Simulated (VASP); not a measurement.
# BN (P6_3/mmc) in VASP: notebook

The runs below take BN through single point, with r2SCAN.

All numbers are computed with VASP 6.6.1; they aren't measurements. Logs are shortened: lines on timing, memory, paths and dates and some standing lists are left out, and cuts for length are marked.

### 1 The cell of the first run

The structure is hexagonal, space group P6_3/mmc (No. 194). Conventional cell: a = 2.491 Å, b = 2.491 Å, c = 4.001 Å, α = 90.00°, β = 90.00°, γ = 120.00°. Within 2.3 Å of B (site symmetry -3m) lie 6 N at 1.75 Å and 2 B at 2.00 Å. N (site symmetry -6m2) has 6 B at 1.75 Å within 2.3 Å.

### 2 Single point, r2SCAN

POSCAR reads:

```
BN
1.0
    2.4913353474      0.0000000000      0.0000000000
   -1.2456676737      2.1575597002      0.0000000000
    0.0000000000      0.0000000000      4.0010591824
B N
2 2
Direct
    0.0000000000      0.0000000000      0.0000000000
    0.0000000000      0.0000000000      0.5000000000
    0.3333333333      0.6666666667      0.2500000000
    0.6666666667      0.3333333333      0.7500000000
```

INCAR.step1 reads:

```
SYSTEM = BN
PREC = Accurate ; ENCUT = 660
ISMEAR = 1 ; SIGMA = 0.5
LREAL = .FALSE. ; LASPH = .TRUE.
NELM = 120 ; NBANDS = 16
GGA = PE ; ALGO = Normal
EDIFF = 1E-5 ; LWAVE = .TRUE.
LCHARG = .FALSE. ; GGA_COMPAT = .FALSE.
```

INCAR.step2 reads:

```
SYSTEM = BN
PREC = Accurate ; ENCUT = 660
EDIFF = 1E-6 ; ISMEAR = 1
SIGMA = 0.5 ; LREAL = .FALSE.
LASPH = .TRUE. ; NELM = 120
ALGO = Normal ; ISIF = 2
LWAVE = .FALSE. ; LCHARG = .FALSE.
METAGGA = R2SCAN ; LMIXTAU = .TRUE.
NBANDS = 16 ; ISTART = 1
GGA_COMPAT = .FALSE.
```

KPOINTS reads:

```
Automatic mesh
0
G
  9 9 4
  0 0 0
```

Potentials or basis: VASP PAW PBE potentials, release 64 (B, N).

Run with:

```
$ cat potpaw_PBE.64/B/POTCAR potpaw_PBE.64/N/POTCAR > POTCAR
$ cp INCAR.step1 INCAR
$ mpirun -np 1 vasp_std > vasp.out
$ cp INCAR.step2 INCAR
$ mpirun -np 1 vasp_std > vasp.out
```

OUTCAR:

```text
SYSTEM = BN
   PREC = Accurate
   ENCUT = 660
   EDIFF = 1E-6
   ISMEAR = 1
   LREAL = .FALSE.
   LASPH = .TRUE.
   NELM = 120
   ISIF = 2
   METAGGA = R2SCAN
   ISTART = 1

 ion  position               nearest neighbor table
   1  0.000  0.000  0.000-   3 1.75   4 1.75   4 1.75   3 1.75   4 1.75   3 1.75   2 2.00   2 2.00

   2  0.000  0.000  0.500-   3 1.75   4 1.75   4 1.75   3 1.75   4 1.75   3 1.75   1 2.00   1 2.00

   3  0.333  0.667  0.250-   1 1.75   2 1.75   1 1.75   2 1.75   1 1.75   2 1.75
   4  0.667  0.333  0.750-   1 1.75   2 1.75   1 1.75   2 1.75   1 1.75   2 1.75

  LATTYP: Found a hexagonal cell.
 ALAT       =     2.4913353474
 C/A-ratio  =     1.6059898105

  Lattice vectors:

 A1 = (   2.4913353474,   0.0000000000,   0.0000000000)
 A2 = (  -1.2456676737,   2.1575597002,   0.0000000000)
 A3 = (   0.0000000000,   0.0000000000,   4.0010591824)

Analysis of symmetry for initial positions (statically):
=====================================================================
 Subroutine PRICEL returns:
 Original cell was already a primitive cell.

 Routine SETGRP: Setting up the symmetry group for a
 hexagonal supercell.

 Subroutine GETGRP returns: Found 24 space group operations
 (whereof 12 operations were pure point group operations)
 out of a pool of 24 trial point group operations.

The static configuration has the point symmetry D_3d.
 The point group associated with its full space group is D_6h.

Analysis of symmetry for dynamics (positions and initial velocities):
=====================================================================
 Subroutine PRICEL returns:
 Original cell was already a primitive cell.

 Routine SETGRP: Setting up the symmetry group for a
 hexagonal supercell.

 Subroutine GETGRP returns: Found 24 space group operations
 (whereof 12 operations were pure point group operations)
 out of a pool of 24 trial point group operations.

The dynamic configuration has the point symmetry D_3d.
 The point group associated with its full space group is D_6h.

 Subroutine INISYM returns: Found 24 space group operations
 (whereof 12 operations are pure point group operations),
 and found     1 'primitive' translations

----------------------------------------------------------------------------------------

                                     Primitive cell

  volume of cell :      21.5065

  direct lattice vectors                    reciprocal lattice vectors
     2.491335347  0.000000000  0.000000000     0.401391166  0.231743298  0.000000000
    -1.245667674  2.157559700  0.000000000     0.000000000  0.463486595  0.000000000
     0.000000000  0.000000000  4.001059182     0.000000000  0.000000000  0.249933819

  length of vectors
     2.491335347  2.491335347  4.001059182     0.463486595  0.463486595  0.249933819

  position of ions in fractional coordinates (direct lattice)
     0.000000000  0.000000000  0.000000000
     0.000000000  0.000000000  0.500000000
     0.333333333  0.666666667  0.250000000
     0.666666667  0.333333333  0.750000000

  ion indices of the primitive-cell ions
   primitive index   ion index
                 1           1
                 2           2
                 3           3
                 4           4

----------------------------------------------------------------------------------------

 KPOINTS: Automatic mesh

Automatic generation of k-mesh.
 Grid dimensions read from file:
 generate k-points for:    9    9    4

 Generating k-lattice:

  Cartesian coordinates                     Fractional coordinates (reciprocal lattice)
     0.044599018  0.025749255  0.000000000     0.111111111  0.000000000  0.000000000
     0.000000000  0.051498511  0.000000000     0.000000000  0.111111111  0.000000000
     0.000000000  0.000000000  0.062483455     0.000000000  0.000000000  0.250000000

  Length of vectors
     0.051498511  0.051498511  0.062483455

  Shift w.r.t. Gamma in fractional coordinates (k-lattice)
     0.000000000  0.000000000  0.000000000

 Subroutine IBZKPT returns following result:
 ===========================================

 Found     36 irreducible k-points:

 Following reciprocal coordinates:
            Coordinates               Weight
  0.000000  0.000000  0.000000      1.000000
  0.111111  0.000000  0.000000      6.000000
  0.222222  0.000000  0.000000      6.000000
  0.333333  0.000000  0.000000      6.000000
  0.444444  0.000000  0.000000      6.000000
  0.111111  0.111111  0.000000      6.000000
[... 16 lines left out ...]
  0.333333  0.222222  0.250000     24.000000
  0.333333  0.333333  0.250000      4.000000
 [... further k-points ...]
   k-points           NKPTS =     36   k-points in BZ     NKDIM =     36   number of bands    NBANDS=     16
   number of dos      NEDOS =    301   number of ions     NIONS =      4
   total plane-waves  NPLWV =  20736
   dimension x,y,z NGX =    24 NGY =   24 NGZ =   36
   dimension x,y,z NGXF=    48 NGYF=   48 NGZF=   72
   ions per type =               2   2
   NGX,Y,Z   is equivalent  to a cutoff of  16.02, 16.02, 14.96 a.u.
   NGXF,Y,Z  is equivalent  to a cutoff of  32.03, 32.03, 29.92 a.u.
 SYSTEM =  BN
   PREC   = accura    normal or accurate (medium, high low for compatibility)
   ISTART =      1    job   : 0-new  1-cont  2-samecut
   ICHARG =      0    charge: 1-file 2-atom 10-const
   ISPIN  =      1    spin polarized calculation?
   LNONCOLLINEAR =      F non collinear calculations
   LSORBIT =      F    spin-orbit coupling
   LASPH  =      T    aspherical Exc in radial PAW
   ENCUT  =  660.0 eV  48.51 Ry    6.96 a.u.   5.22  5.22  8.38*2*pi/ulx,y,z
   NELM   =    120;   NELMIN=  2; NELMDL=  0     # of ELM steps
   EDIFF  = 0.1E-05   stopping-criterion for ELM
   LREAL  =      F    real-space projection
   EDIFFG = 0.1E-04   stopping-criterion for IOM
   NSW    =      0    number of steps for IOM
   IBRION =     -1    ionic relax: 0-MD 1-quasi-New 2-CG
   NFREE  =      0    steps in history (QN), initial steepest desc. (CG)
   ISIF   =      2    stress and relaxation
   ISYM   =      2    0-nonsym 1-usesym 2-fastsym
   POTIM  = 0.5000    time-step for ionic-motion
   TEBEG  =    0.0;   TEEND  =   0.0 temperature during run
   PSTRESS=    0.0 pullay stress
   NELECT =      16.0000    total number of electrons
   NUPDOWN=      -1.0000    fix difference up-down
   EMIN   =  10.00;   EMAX   =-10.00  energy-range for DOS
   EFERMI =   0.00;   METHOD = LEGACY
   ISMEAR =     1;   SIGMA  =   0.50  broadening in eV -4-tet -1-fermi 0-gaus
   EFERMI_NEDOS =   21; number of points for ismear=-14 and -15
   IALGO  =     38    algorithm
   IMIX   =      4    mixing-type and parameters
     AMIX     =   0.40;   BMIX     =  1.00
     AMIX_MAG =   1.60;   BMIX_MAG =  1.00
  volume/ion in A,a.u.               =       5.38        36.28
  Fermi-wavevector in a.u.,A,eV,Ry     =   1.483400  2.803219 29.939272  2.200474
  Thomas-Fermi vector in A             =   2.597066
   LORBIT       =      0    0 simple, 1 ext, 2 COOP (PROOUT), +10 PAW based schemes
   METAGGA = R2SCAN    functional components
   LHFCALC =     F    Hartree Fock is set to
   AEXX    =    0.0000 exact exchange contribution
   IVDW    =     0    specifies the selected vdW correction
   LEPSILON=     F    determine dielectric tensor
   LRPA    =     F    only Hartree local field effects (RPA)
 non-spin polarized calculation
 Methfessel and Paxton  Order N= 1 SIGMA  =   0.50
  energy-cutoff  :      660.00
  volume of cell :       21.51
 maximum number of plane-waves:       838
 NGX is ok and might be reduce to    24

 number of electron      15.9999999 magnetization

 Free energy of the ion-electron system (eV)
  ---------------------------------------------------
  ext. energy  EPLUGINS =         0.00000000
  ---------------------------------------------------
  free energy    TOTEN  =       -30.84067166 eV

  energy without entropy =      -30.84747702  energy(sigma->0) =      -30.84294011

 E-fermi :  10.2506     XC(G=0): -14.6234

 val. band max:       10.0079017670   @ k =   0.2222   0.0000   0.0000
 cond. band min:      11.8627105521   @ k =   0.3333   0.3333   0.0000
 fundamental gap:      1.8548087851
 Fermi energy:        10.2505547685

 k-point     1 :       0.0000    0.0000    0.0000
  band No.  band energies     occupation
      1     -13.4325      2.00000
      2      -8.1351      2.00000
      3      -2.6683      2.00000
      4       8.5939      2.00003
      5       8.5939      2.00003
      6       9.3255      2.02516
[... 8 lines left out ...]
     15      26.2180      0.00000
     16      26.3253      0.00000

 k-point     2 :       0.1111    0.0000    0.0000
  band No.  band energies     occupation
      1     -13.1150      2.00000
      2      -7.8453      2.00000
      3      -2.3854      2.00000
      4       6.4009      2.00000
      5       7.4171      2.00000
      6       8.6370      2.00005
[... 8 lines left out ...]
     15      25.3620      0.00000
     16      26.4096      0.00000

 k-point     3 :       0.2222    0.0000    0.0000
  band No.  band energies     occupation
      1     -12.1733      2.00000
      2      -7.0263      2.00000
      3      -1.5522      2.00000
      4       2.8683      2.00000
      5       5.9391      2.00000
      6       6.2788      2.00000
[... 8 lines left out ...]
     15      24.0239      0.00000
     16      25.8570      0.00000

 k-point     4 :       0.3333    0.0000    0.0000
  band No.  band energies     occupation
      1     -10.6560      2.00000
      2      -5.9841      2.00000
      3      -0.2811      2.00000
      4      -0.2458      2.00000
      5       3.3955      2.00000
      6       4.8084      2.00000
[... 8 lines left out ...]
     15      24.1330      0.00000
     16      26.9448      0.00000
[... 324 lines left out ...]
 k-point    22 :       0.2222    0.2222    0.2500
  band No.  band energies     occupation
      1      -9.3431      2.00000
      2      -6.4602      2.00000
      3      -0.1500      2.00000
      4       0.3386      2.00000
      5       2.2848      2.00000
      6       3.8546      2.00000
[... 8 lines left out ...]
     15      24.4961      0.00000
     16      24.7217      0.00000

 k-point    23 :       0.3333    0.2222    0.2500
  band No.  band energies     occupation
      1      -7.5826      2.00000
      2      -5.8724      2.00000
      3      -1.6285      2.00000
      4      -0.4980      2.00000
      5       1.2224      2.00000
      6       3.0234      2.00000
[... 8 lines left out ...]
     15      25.3743      0.00000
     16      26.1779      0.00000

 k-point    24 :       0.3333    0.3333    0.2500
  band No.  band energies     occupation
      1      -6.2404      2.00000
      2      -6.2404      2.00000
      3      -2.0153      2.00000
      4       0.2237      2.00000
      5       0.8571      2.00000
      6       0.8571      2.00000
[... 8 lines left out ...]
     15      26.2092      0.00000
     16      26.2092      0.00000

 [... further k-points ...]

------------------------ aborting loop because EDIFF is reached ----------------------------------------

  FORCE on cell =-STRESS in cart. coord.  units (eV):
  Direction    XX          YY          ZZ          XY          YZ          ZX
  --------------------------------------------------------------------------------------
  -------------------------------------------------------------------------------------
  Total        0.0494801      0.0494801      0.0685821      0.0000000      0.0000000      0.0000000
  in kB        3.6861341      3.6861341      5.1091808      0.0000000      0.0000000      0.0000000
  external PRESSURE =       4.1604830 kB  Pullay stress =       0.0000000 kB

 VOLUME and BASIS-vectors are now :
 -----------------------------------------------------------------------------
  energy-cutoff  :      660.00
  volume of cell :       21.51
      direct lattice vectors                 reciprocal lattice vectors
     2.491335347  0.000000000  0.000000000     0.401391166  0.231743298  0.000000000
    -1.245667674  2.157559700  0.000000000     0.000000000  0.463486595  0.000000000
     0.000000000  0.000000000  4.001059182     0.000000000  0.000000000  0.249933819

 POSITION                                       TOTAL-FORCE (eV/Angst)
 -----------------------------------------------------------------------------------
      0.00000      0.00000      0.00000         0.000000     -0.000000      0.000000
      0.00000      0.00000      2.00053         0.000000     -0.000000      0.000000
     -0.00000      1.43837      1.00026        -0.000000      0.000000     -0.000000
      1.24567      0.71919      3.00079         0.000000      0.000000      0.000000
 -----------------------------------------------------------------------------------
    total drift:                               -0.000000      0.000000     -0.000000

  FREE ENERGIE OF THE ION-ELECTRON SYSTEM (eV)
  ---------------------------------------------------
  free  energy   TOTEN  =       -30.8406716587 eV

  energy  without entropy=      -30.8474770195  energy(sigma->0) =      -30.84294011
```

Run time: 45 s. Hardware: 1 thread of Intel Xeon 8481C, shared host; peak memory 0.16 GiB.

What came out:

```
Free energy            : -30.8407 eV
Pressure               : 0.4 GPa
Band gap on the k mesh : 1.85 eV (least direct gap 5.88 eV)
```

Caveat: the PAW data sets were made with another functional, which shifts forces and pressure a little. A k mesh can miss the band edges.

### 3 Single point, r2SCAN

POSCAR is that of step 2.

INCAR.step1 reads:

```
PREC     = Accurate       # precision mode
ENCUT    = 660            # plane-wave cutoff, eV
ISMEAR   = 1              # smearing method
SIGMA    = 0.001          # smearing width, eV
LREAL    = F              # projectors in reciprocal space
LASPH    = T              # aspherical terms in the spheres
NELM     = 120            # most SCF steps
NBANDS   = 16             # bands
GGA      = PE             # functional
ALGO     = Normal         # electronic algorithm
EDIFF    = 1E-5           # SCF threshold, eV
LWAVE    = T              # write WAVECAR
LCHARG   = F              # write CHGCAR
GGA_COMPAT= F
```

INCAR.step2 reads:

```
PREC     = Accurate       # precision mode
ENCUT    = 660            # plane-wave cutoff, eV
EDIFF    = 1E-6           # SCF threshold, eV
ISMEAR   = 1              # smearing method
SIGMA    = 0.001          # smearing width, eV
LREAL    = F              # projectors in reciprocal space
LASPH    = T              # aspherical terms in the spheres
NELM     = 120            # most SCF steps
ALGO     = Normal         # electronic algorithm
ISIF     = 2              # what is computed and relaxed
LWAVE    = F              # write WAVECAR
LCHARG   = T              # write CHGCAR
METAGGA  = R2SCAN         # meta-GGA
LMIXTAU  = T            
LELF     = T              # ELF
LVHAR    = T            
NBANDS   = 16             # bands
ISTART   = 1            
GGA_COMPAT= F
```

KPOINTS reads:

```
regular mesh
0
Gamma
  9 9 4
```

Potentials or basis: VASP PAW PBE potentials, release 64 (B, N).

Run with:

```
$ cat potpaw_PBE.64/B/POTCAR potpaw_PBE.64/N/POTCAR > POTCAR
$ cp INCAR.step1 INCAR
$ mpirun -np 1 vasp_std > vasp.out
$ cp INCAR.step2 INCAR
$ mpirun -np 1 vasp_std > vasp.out
```

Run time: 67 s. Hardware: 1 thread of Intel Xeon 8481C, shared host; peak memory 0.16 GiB.

Results (log left out):

```
Free energy            : -30.8435 eV
Pressure               : 0.4 GPa
Band gap on the k mesh : 1.85 eV (least direct gap 5.88 eV)
```

Stress tensor (GPa, compression positive):
```
0.51 0.00 0.00
0.00 0.51 0.00
0.00 0.00 0.32
```

Levels at points of the mesh, in eV from the valence-band top:
```tsv
k point	band 6	band 7	band 8	band 9	band 10	band 11
(0.00, 0.00, 0.00)	-0.68	-0.68	-0.12	6.38	8.71	9.27
(0.00, 0.00, 0.50)	-0.93	-0.93	-0.93	7.68	7.68	8.57
```

Caveat: the PAW data sets were made with another functional, which shifts forces and pressure a little. A k mesh can miss the band edges.
